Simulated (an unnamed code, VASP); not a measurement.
HC12: VASP beside the unnamed code

Contents of INCAR:

```
SYSTEM = HC12
PREC     = Accurate       ! precision mode
ENCUT    = 520            ! plane-wave cutoff, eV
EDIFF    = 1E-6           ! SCF threshold, eV
ISMEAR   = 0              ! smearing method
SIGMA    = 0.05           ! smearing width, eV
LREAL    = .FALSE.        ! projectors in reciprocal space
LASPH    = .TRUE.         ! aspherical terms in the spheres
NELM     = 150            ! most SCF steps
ALGO     = Normal         ! electronic algorithm
ISIF     = 2              ! what is computed and relaxed
LWAVE    = .FALSE.        ! write WAVECAR
LCHARG   = .FALSE.        ! write CHGCAR
ISPIN    = 2              ! spin polarisation
MAGMOM   = 0 0 0 0 0 0 0 0 0 0 0 0 1 ! initial moments
LORBIT   = 11             ! projections on sites
LDIPOL   = .TRUE.       
IDIPOL   = 3            
DIPOL    = 0.5 0.5 0.299
GGA      = PE             ! functional
IVDW     = 12             ! dispersion correction
NBANDS   = 40             ! bands
KPAR     = 4
```

Contents of KPOINTS:

```
Automatic mesh
0
G
  6 7 1
  0 0 0
```

The input POSCAR:

```
HC12
1.0
    4.9311586502      0.0000000000      0.0000000000
    0.0000000000      4.0098697767      0.0000000000
    0.0000000000      0.0000000000     21.6014232414
C H
12 1
Direct
    0.2500000000      0.3776970832      0.1851729840
    0.7500000000      0.3776970832      0.1851729840
    0.0000000000      0.4720802753      0.2130426460
    0.5000000000      0.4720802753      0.2130426460
    0.0000000000      0.6609562027      0.2688143161
    0.5000000000      0.6609562027      0.2688143161
    0.2500000000      0.7503681903      0.2962457608
    0.7500000000      0.7503681903      0.2962457608
    0.2500000000      0.9412921293      0.3552728042
    0.7500000000      0.9412921293      0.3552728042
    0.0000000000      0.0234303656      0.3796705036
    0.5000000000      0.0234303656      0.3796705036
    0.1666666667      0.5234303656      0.4954036186
```

Input for the unnamed code:

```yaml
crystal:
  lattice:
    - [4.9311586502, 0.0, 0.0]
    - [0.0, 4.0098697767, 0.0]
    - [0.0, 0.0, 21.6014232414]
  atoms:
    - { symbol: C, position: [0.25, 0.3776970832, 0.185172984] }
    - { symbol: C, position: [0.75, 0.3776970832, 0.185172984] }
    - { symbol: C, position: [0.0, 0.4720802753, 0.213042646] }
    - { symbol: C, position: [0.5, 0.4720802753, 0.213042646] }
    - { symbol: C, position: [0.0, 0.6609562027, 0.2688143161] }
    - { symbol: C, position: [0.5, 0.6609562027, 0.2688143161] }
    - { symbol: C, position: [0.25, 0.7503681903, 0.2962457608] }
    - { symbol: C, position: [0.75, 0.7503681903, 0.2962457608] }
    - { symbol: C, position: [0.25, 0.9412921293, 0.3552728042] }
    - { symbol: C, position: [0.75, 0.9412921293, 0.3552728042] }
    - { symbol: C, position: [0.0, 0.0234303656, 0.3796705036] }
    - { symbol: C, position: [0.5, 0.0234303656, 0.3796705036] }
    - { symbol: H, position: [0.1666666667, 0.5234303656, 0.4954036186], spin: 1.0 }
basis:
  ecutwfc: 420
kpoints:
  mp_grid: { grid: [6, 7, 1] }
hamiltonian:
  xc: pbe
  pseudopotentials: { kind: paw, paw: { folder: soft_1 } }
  dispersion: d3bj
scf:
  occupations: { method: gaussian, width: 0.05 }
output:
  forces: true
  eigenvalues: true
  populations: true
magnetization:
  spin_polarized: true
efield:
  axis: 3
  dipole_correction: true
  ramp_width: 0.04
```

Alike in both runs: task single point; functional PBE; dispersion D3(BJ); k mesh 6 × 7 × 1; occupations gaussian, width 0.05 eV; collinear spin.

```csv
,VASP,unnamed code
version,VASP 6.6.1,unnamed code
potentials or method,"VASP PAW PBE potentials, release 64 (C, H)","scalar-relativistic, plane waves, PAW"
plane-wave cutoff (eV),520,420
valence electrons in the cell,49,49
```

|  | VASP | unnamed code | unnamed code less VASP |
| --- | --- | --- | --- |
| rms of the force components (eV/Å) | 1.034 | 1.064 | +0.0303 |
| net moment per atom (μB) | 0.07 | 0.08 | +0.005 |
| size of the moment on the site where the two differ most (μB) | 0.37 | 0.88 | +0.506 |

Site moments also hang on the region over which each program counts them. Atom by atom the forces differ by 0.092 eV/Å (rms over components).

Cost of the runs:

|  | VASP | unnamed code |
| --- | --- | --- |
| wall time | not given | 58 s |
| run on | 4 cores (one MPI rank each) | 2 threads |
| processor | virtual AMD Turin | Arm Neoverse V2 |
| launch command | `mpirun -np 4 vasp_std > vasp.out` | `dft run input.yaml --threads 2 --pin off --max-ram 6144MiB --backend cpu --events-out ev --progress --plain --runs-dir out` |

Each run was timed once on a shared host, so it is rough. A run may also have computed things that aren't shown. The unnamed code was a development build. These times show the scale of the cost.
